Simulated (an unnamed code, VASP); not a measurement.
## Au in VASP and in the unnamed code

```
Au
1.0
     2.83726    0.00000    0.00000
    -1.41863    2.45714    0.00000
     0.00000    0.00000    4.72193
Au
2
Direct
  0.33333 0.66667 0.25000
  0.66667 0.33333 0.75000
```

Alike in both runs: functional LDA; k mesh 16 × 16 × 9; occupations fermi-dirac, width 0.05 eV; non-collinear spin, spin-orbit coupling.

The unnamed code relaxed the structure, and its values are those at the end. VASP's run is a single point on that final structure, the one shown.

|  | VASP | unnamed code |
| --- | --- | --- |
| version | VASP 6.6.1 | unnamed code |
| potentials or method | VASP PAW LDA potentials, release 64 (Au) | PAW with the unnamed code's default frozen-core files, fully relativistic files with spin-orbit coupling |
| plane-wave cutoff (eV) | 520 | 420 |
| valence electrons in the cell | 22 | 38 |

|  | VASP | unnamed code | unnamed code less VASP |
| --- | --- | --- | --- |
| pressure (GPa) | 0.8 | 0.0 | -0.82 |

LDA's correlation is that of Perdew and Zunger in VASP and of Perdew and Wang (1992) in the unnamed code. VASP's potentials hold 22 valence electrons a cell and the unnamed code's 38, so a difference there can come from the potentials and not from the codes.

How long it took:

|  | VASP | unnamed code |
| --- | --- | --- |
| wall time | not given | 64 s |
| run on | 1 core | 2 threads |
| processor | Intel Xeon 8259CL | Arm Neoverse V1 |
| launch command | `mpirun -np 1 vasp_ncl > vasp.out` | `dft run input.yaml --threads 2 --pin off --max-ram 5120MiB --backend cpu --events-out ev --progress --plain --runs-dir out` |

Each time is that of a single run on a shared host, so it is rough. The unnamed code's time covers its whole relaxation, of 5 steps. The unnamed code was a development build.
